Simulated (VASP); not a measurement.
# ZnSe (F-43m) in VASP: settings compared

Aim: see how the results for ZnSe move with the level of theory and the settings. Levels: HSE06, PBE0. Tasks: single point.

Program: VASP 6.6.1. These are calculated values, not measurements. Logs are shortened: lines on timing, memory, paths and dates and some standing lists are left out, and cuts for length are marked.

**1. The cell of the first run**

The structure is cubic, space group F-43m (No. 216). Conventional cell: a = 5.665 Å, b = 5.665 Å, c = 5.665 Å, α = 90.00°, β = 90.00°, γ = 90.00°. Within 3.2 Å of Zn (site symmetry -43m) lie 4 Se at 2.45 Å. Se (site symmetry -43m) has 4 Zn at 2.45 Å within 3.2 Å.

**2. Single point, HSE06**

The input, POSCAR:

```
ZnSe
1.0
    0.0000000000      2.8324253885      2.8324253885
    2.8324253885      0.0000000000      2.8324253885
    2.8324253885      2.8324253885      0.0000000000
Zn Se
1 1
Direct
    0.0000000000      0.0000000000      0.0000000000
    0.7500000000      0.7500000000      0.7500000000
```

The input, INCAR.step1:

```
SYSTEM = ZnSe
ALGO     = Normal         ! electronic algorithm
EDIFF    = 1E-5           ! SCF threshold, eV
ENCUT    = 520            ! plane-wave cutoff, eV
GGA      = PE             ! functional
ISIF     = 2              ! what is computed and relaxed
ISMEAR   = 0              ! smearing method
LASPH    = .True.         ! aspherical terms in the spheres
LCHARG   = .False.        ! write CHGCAR
LREAL    = .False.        ! projectors in reciprocal space
LWAVE    = .True.         ! write WAVECAR
NBANDS   = 16             ! bands
NELM     = 80             ! most SCF steps
PREC     = Accurate       ! precision mode
SIGMA    = 0.01           ! smearing width, eV
```

The input, INCAR.step2:

```
SYSTEM = ZnSe
ALGO     = Normal         ! electronic algorithm
EDIFF    = 1E-7           ! SCF threshold, eV
ENCUT    = 520            ! plane-wave cutoff, eV
GGA      = PE             ! functional
HFSCREEN = 0.2079         ! screening, 1/A
ISIF     = 2              ! what is computed and relaxed
ISMEAR   = 0              ! smearing method
ISTART   = 1            
LASPH    = .True.         ! aspherical terms in the spheres
LCHARG   = .False.        ! write CHGCAR
LHFCALC  = .True.         ! exact exchange
LREAL    = .False.        ! projectors in reciprocal space
LWAVE    = .False.        ! write WAVECAR
NBANDS   = 16             ! bands
NELM     = 80             ! most SCF steps
PREC     = Accurate       ! precision mode
PRECFOCK = Normal       
SIGMA    = 0.01           ! smearing width, eV
```

The input, KPOINTS:

```
k-points
0
Gamma
  6 6 6
  0 0 0
```

Potentials or basis: VASP PAW PBE potentials, release 64 (Zn, Se).

The run is started by

```console
cat potpaw_PBE.64/Zn/POTCAR potpaw_PBE.64/Se/POTCAR > POTCAR
cp INCAR.step1 INCAR
mpirun -np 1 vasp_std > vasp.out
cp INCAR.step2 INCAR
mpirun -np 1 vasp_std > vasp.out
```

OUTCAR:

```text
SYSTEM = ZnSe
   EDIFF = 1E-7
   ENCUT = 520
   GGA = PE
   HFSCREEN = 0.2079
   ISIF = 2
   ISMEAR = 0
   ISTART = 1
   LASPH = .True.
   LHFCALC = .True.
   LREAL = .False.
   NELM = 80
   PREC = Accurate
   PRECFOCK = Normal

 ion  position               nearest neighbor table
   1  0.000  0.000  0.000-   2 2.45   2 2.45   2 2.45   2 2.45
   2  0.750  0.750  0.750-   1 2.45   1 2.45   1 2.45   1 2.45

  LATTYP: Found a face centered cubic cell.
 ALAT       =     5.6648507770

  Lattice vectors:

 A1 = (   0.0000000000,   2.8324253885,   2.8324253885)
 A2 = (   2.8324253885,   0.0000000000,   2.8324253885)
 A3 = (   2.8324253885,   2.8324253885,   0.0000000000)

Analysis of symmetry for initial positions (statically):
=====================================================================
 Subroutine PRICEL returns:
 Original cell was already a primitive cell.

 Routine SETGRP: Setting up the symmetry group for a
 face centered cubic supercell.

 Subroutine GETGRP returns: Found 24 space group operations
 (whereof 24 operations were pure point group operations)
 out of a pool of 48 trial point group operations.

The static configuration has the point symmetry T_d .

Analysis of symmetry for dynamics (positions and initial velocities):
=====================================================================
 Subroutine PRICEL returns:
 Original cell was already a primitive cell.

 Routine SETGRP: Setting up the symmetry group for a
 face centered cubic supercell.

 Subroutine GETGRP returns: Found 24 space group operations
 (whereof 24 operations were pure point group operations)
 out of a pool of 48 trial point group operations.

The dynamic configuration has the point symmetry T_d .

 Subroutine INISYM returns: Found 24 space group operations
 (whereof 24 operations are pure point group operations),
 and found     1 'primitive' translations

----------------------------------------------------------------------------------------

                                     Primitive cell

  volume of cell :      45.4470

  direct lattice vectors                    reciprocal lattice vectors
     0.000000000  2.832425388  2.832425388    -0.176527157  0.176527157  0.176527157
     2.832425388  0.000000000  2.832425388     0.176527157 -0.176527157  0.176527157
     2.832425388  2.832425388  0.000000000     0.176527157  0.176527157 -0.176527157

  length of vectors
     4.005654399  4.005654399  4.005654399     0.305754004  0.305754004  0.305754004

  position of ions in fractional coordinates (direct lattice)
     0.000000000  0.000000000  0.000000000
     0.750000000  0.750000000  0.750000000

  ion indices of the primitive-cell ions
   primitive index   ion index
                 1           1
                 2           2

----------------------------------------------------------------------------------------

 KPOINTS: k-points

Automatic generation of k-mesh.
 Grid dimensions read from file:
 generate k-points for:    6    6    6

 Generating k-lattice:

  Cartesian coordinates                     Fractional coordinates (reciprocal lattice)
    -0.029421193  0.029421193  0.029421193     0.166666667  0.000000000  0.000000000
     0.029421193 -0.029421193  0.029421193     0.000000000  0.166666667  0.000000000
     0.029421193  0.029421193 -0.029421193     0.000000000  0.000000000  0.166666667

  Length of vectors
     0.050959001  0.050959001  0.050959001

  Shift w.r.t. Gamma in fractional coordinates (k-lattice)
     0.000000000  0.000000000  0.000000000

 Subroutine IBZKPT returns following result:
 ===========================================

 Found     16 irreducible k-points:

 Following reciprocal coordinates:
            Coordinates               Weight
  0.000000  0.000000  0.000000      1.000000
  0.166667  0.000000  0.000000      8.000000
  0.333333  0.000000  0.000000      8.000000
  0.500000  0.000000  0.000000      4.000000
  0.166667  0.166667  0.000000      6.000000
  0.333333  0.166667  0.000000     24.000000
[... 8 lines left out ...]
 -0.333333  0.333333  0.166667     24.000000
 -0.333333  0.500000  0.166667     12.000000
   k-points           NKPTS =     16   k-points in BZ     NKDIM =    216   number of bands    NBANDS=     16
   number of dos      NEDOS =    301   number of ions     NIONS =      2
   total plane-waves  NPLWV =  27000
   dimension x,y,z NGX =    30 NGY =   30 NGZ =   30
   dimension x,y,z NGXF=    60 NGYF=   60 NGZF=   60
   ions per type =               1   1
   NGX,Y,Z   is equivalent  to a cutoff of  12.45, 12.45, 12.45 a.u.
   NGXF,Y,Z  is equivalent  to a cutoff of  24.90, 24.90, 24.90 a.u.
 SYSTEM =  ZnSe
   PREC   = accura    normal or accurate (medium, high low for compatibility)
   ISTART =      1    job   : 0-new  1-cont  2-samecut
   ICHARG =      0    charge: 1-file 2-atom 10-const
   ISPIN  =      1    spin polarized calculation?
   LNONCOLLINEAR =      F non collinear calculations
   LSORBIT =      F    spin-orbit coupling
   LASPH  =      T    aspherical Exc in radial PAW
   ENCUT  =  520.0 eV  38.22 Ry    6.18 a.u.   7.45  7.45  7.45*2*pi/ulx,y,z
   NELM   =     80;   NELMIN=  2; NELMDL=  0     # of ELM steps
   EDIFF  = 0.1E-06   stopping-criterion for ELM
   LREAL  =      F    real-space projection
   EDIFFG = 0.1E-05   stopping-criterion for IOM
   NSW    =      0    number of steps for IOM
   IBRION =     -1    ionic relax: 0-MD 1-quasi-New 2-CG
   NFREE  =      0    steps in history (QN), initial steepest desc. (CG)
   ISIF   =      2    stress and relaxation
   ISYM   =      3    0-nonsym 1-usesym 2-fastsym
   POTIM  = 0.5000    time-step for ionic-motion
   TEBEG  =    0.0;   TEEND  =   0.0 temperature during run
   PSTRESS=    0.0 pullay stress
   NELECT =      18.0000    total number of electrons
   NUPDOWN=      -1.0000    fix difference up-down
   EMIN   =  10.00;   EMAX   =-10.00  energy-range for DOS
   EFERMI =   0.00;   METHOD = LEGACY
   ISMEAR =     0;   SIGMA  =   0.01  broadening in eV -4-tet -1-fermi 0-gaus
   EFERMI_NEDOS =   21; number of points for ismear=-14 and -15
   IALGO  =     38    algorithm
   IMIX   =      1    mixing-type and parameters
     AMIX     =   0.40;   BMIX     =  1.00
     AMIX_MAG =   1.60;   BMIX_MAG =  1.00
  volume/ion in A,a.u.               =      22.72       153.35
  Fermi-wavevector in a.u.,A,eV,Ry     =   1.202257  2.271936 19.666147  1.445421
  Thomas-Fermi vector in A             =   2.338043
   LORBIT       =      0    0 simple, 1 ext, 2 COOP (PROOUT), +10 PAW based schemes
   GGA     = PE    functional components
   LHFCALC =     T    Hartree Fock is set to
   PRECFOCK=normal    Normal, Fast or Accurate (Low or Medium for compatibility)
   ENCUT4O =  -1.0   cutoff for four orbital integrals eV
   NKREDX  =     1    reduce k-point grid by
   NKREDY  =     1    reduce k-point grid by
   NKREDZ  =     1    reduce k-point grid by
   AEXX    =    0.2500 exact exchange contribution
   HFSCREEN=    0.2079 screening length (either q_TF or 0.3 A-1)
   HFSCREENC=   0.2079 screening length for correlation (either q_TF or 0.3 A-1)
   ENCUTFOCK=  -1.0 apply spherical cutoff to Coloumb kernel
   IVDW    =     0    specifies the selected vdW correction
   LEPSILON=     F    determine dielectric tensor
   LRPA    =     F    only Hartree local field effects (RPA)
 non-spin polarized calculation
 Gauss-broadening in eV      SIGMA  =   0.01
  energy-cutoff  :      520.00
  volume of cell :       45.45
 maximum number of plane-waves:      1243
 NGX is ok and might be reduce to    30

 number of electron      18.0000011 magnetization

 Free energy of the ion-electron system (eV)
  ---------------------------------------------------
  ext. energy  EPLUGINS =         0.00000000
  ---------------------------------------------------
  free energy    TOTEN  =        -7.42517943 eV

  energy without entropy =       -7.42517943  energy(sigma->0) =       -7.42517943

 E-fermi :   1.0662     XC(G=0):  -7.7414

 val. band max:        0.9735495998   @ k =   0.0000   0.0000   0.0000
 cond. band min:       3.3848194070   @ k =   0.0000   0.0000   0.0000
 fundamental gap:      2.4112698072
 Fermi energy:         1.0662424042

 k-point     1 :       0.0000    0.0000    0.0000
  band No.  band energies     occupation
      1     -13.4127      2.00000
      2      -7.2072      2.00000
      3      -7.2072      2.00000
      4      -7.2072      2.00000
      5      -6.8766      2.00000
      6      -6.8766      2.00000
[... 8 lines left out ...]
     15      13.6759      0.00000
     16      13.6759      0.00000

 k-point     2 :       0.1667    0.0000    0.0000
  band No.  band energies     occupation
      1     -13.2209      2.00000
      2      -7.1829      2.00000
      3      -7.1829      2.00000
      4      -7.1673      2.00000
      5      -6.8783      2.00000
      6      -6.8783      2.00000
[... 8 lines left out ...]
     15      12.6026      0.00000
     16      13.2981      0.00000

 k-point     3 :       0.3333    0.0000    0.0000
  band No.  band energies     occupation
      1     -12.7928      2.00000
      2      -7.1417      2.00000
      3      -7.1417      2.00000
      4      -6.9669      2.00000
      5      -6.8720      2.00000
      6      -6.8720      2.00000
[... 8 lines left out ...]
     15      13.2705      0.00000
     16      13.2705      0.00000

 k-point     4 :       0.5000    0.0000    0.0000
  band No.  band energies     occupation
      1     -12.5506      2.00000
      2      -7.1264      2.00000
      3      -7.1264      2.00000
      4      -6.8625      2.00000
      5      -6.8625      2.00000
      6      -6.6911      2.00000
[... 8 lines left out ...]
     15      15.4915      0.00000
     16      15.4915      0.00000
[... 172 lines left out ...]
 k-point    14 :       0.5000    0.3333    0.1667
  band No.  band energies     occupation
      1     -12.4980      2.00000
      2      -7.0933      2.00000
      3      -7.0798      2.00000
      4      -6.9613      2.00000
      5      -6.8610      2.00000
      6      -6.7617      2.00000
[... 8 lines left out ...]
     15      15.2937      0.00000
     16      16.7891      0.00000

 k-point    15 :      -0.3333    0.3333    0.1667
  band No.  band energies     occupation
      1     -12.3339      2.00000
      2      -7.0857      2.00000
      3      -7.0557      2.00000
      4      -6.9116      2.00000
      5      -6.8764      2.00000
      6      -6.5871      2.00000
[... 8 lines left out ...]
     15      15.4065      0.00000
     16      16.4952      0.00000

 k-point    16 :      -0.3333    0.5000    0.1667
  band No.  band energies     occupation
      1     -12.2579      2.00000
      2      -7.0739      2.00000
      3      -7.0235      2.00000
      4      -6.9430      2.00000
      5      -6.8619      2.00000
      6      -6.5615      2.00000
[... 8 lines left out ...]
     15      16.2362      0.00000
     16      16.5232      0.00000

------------------------ aborting loop because EDIFF is reached ----------------------------------------

  FORCE on cell =-STRESS in cart. coord.  units (eV):
  Direction    XX          YY          ZZ          XY          YZ          ZX
  --------------------------------------------------------------------------------------
  -------------------------------------------------------------------------------------
  Total        0.3595087      0.3595087      0.3595087     -0.0000000     -0.0000000      0.0000000
  in kB       12.6740248     12.6740248     12.6740248     -0.0000000     -0.0000000      0.0000000
  external PRESSURE =      12.6740248 kB  Pullay stress =       0.0000000 kB

 VOLUME and BASIS-vectors are now :
 -----------------------------------------------------------------------------
  energy-cutoff  :      520.00
  volume of cell :       45.45
      direct lattice vectors                 reciprocal lattice vectors
     0.000000000  2.832425388  2.832425388    -0.176527157  0.176527157  0.176527157
     2.832425388  0.000000000  2.832425388     0.176527157 -0.176527157  0.176527157
     2.832425388  2.832425388  0.000000000     0.176527157  0.176527157 -0.176527157

 POSITION                                       TOTAL-FORCE (eV/Angst)
 -----------------------------------------------------------------------------------
      0.00000      0.00000      0.00000        -0.000000     -0.000000     -0.000000
      4.24864      4.24864      4.24864         0.000000      0.000000      0.000000
 -----------------------------------------------------------------------------------
    total drift:                               -0.000042     -0.000035     -0.000025

  FREE ENERGIE OF THE ION-ELECTRON SYSTEM (eV)
  ---------------------------------------------------
  free  energy   TOTEN  =        -7.4251794350 eV

  energy  without entropy=       -7.4251794350  energy(sigma->0) =       -7.42517943
```

Run time: 48 min. Hardware: 1 thread of Intel Xeon Platinum 8488C (Sapphire Rapids), shared host; peak memory 0.29 GiB.

Results:

```
Free energy            : -7.4252 eV
Pressure               : 1.3 GPa
Band gap on the k mesh : 2.41 eV
```

Levels at points of the mesh, in eV from the valence-band top:
```
           k point  band 5  band 6  band 7  band 8  band 9  band 10  band 11  band 12  band 13  band 14
(0.00, 0.00, 0.00)   -7.85   -7.85    0.00    0.00    0.00     2.41     6.94     6.94     6.94    11.30
(0.50, 0.00, 0.00)   -7.84   -7.66   -5.54   -0.92   -0.92     3.65     7.49     7.49     9.74    12.34
(0.50, 0.50, 0.00)   -7.81   -7.62   -5.14   -2.32   -2.32     3.85     4.50    12.18    12.82    12.82
```

Caveat: the PAW data sets were made with another functional, which shifts forces and pressure a little.

**3. Single point, PBE0**

POSCAR is that of step 2.

The input, INCAR.step1:

```
SYSTEM = ZnSe
ALGO = Normal
EDIFF = 1E-5
ENCUT = 520
GGA = PE
ISIF = 2
ISMEAR = 0
LASPH = .True.
LCHARG = .False.
LREAL = .False.
LWAVE = .True.
NBANDS = 16
NELM = 60
PREC = Accurate
SIGMA = 0.01
```

The input, INCAR.step2:

```
SYSTEM = ZnSe
AEXX = 0.25
ALGO = Normal
EDIFF = 1E-6
ENCUT = 520
GGA = PE
ISIF = 2
ISMEAR = 0
ISTART = 1
LASPH = .True.
LCHARG = .False.
LHFCALC = .True.
LREAL = .False.
LWAVE = .False.
NBANDS = 16
NELM = 60
PREC = Accurate
PRECFOCK = Normal
SIGMA = 0.01
```

KPOINTS is that of step 2.

Potentials or basis: VASP PAW PBE potentials, release 64 (Zn, Se).

The run is started by

```console
cat potpaw_PBE.64/Zn/POTCAR potpaw_PBE.64/Se/POTCAR > POTCAR
cp INCAR.step1 INCAR
mpirun -np 1 vasp_std > vasp.out
cp INCAR.step2 INCAR
mpirun -np 1 vasp_std > vasp.out
```

Run time: 40 min. Hardware: 1 thread of Intel Xeon Platinum 8488C (Sapphire Rapids), shared host; peak memory 0.2 GiB.

Results (log left out):

```
Free energy            : -7.9740 eV
Pressure               : 1.0 GPa
Band gap on the k mesh : 3.06 eV
```

Levels at points of the mesh, in eV from the valence-band top:
```
           k point  band 7  band 8  band 9  band 10  band 11  band 12
(0.00, 0.00, 0.00)    0.00    0.00    0.00     3.06     7.66     7.66
(0.50, 0.00, 0.00)   -5.63   -0.93   -0.93     4.33     8.21     8.21
(0.50, 0.50, 0.00)   -5.21   -2.35   -2.35     4.53     5.20    12.91
```

Caveat: the PAW data sets were made with another functional, which shifts forces and pressure a little.
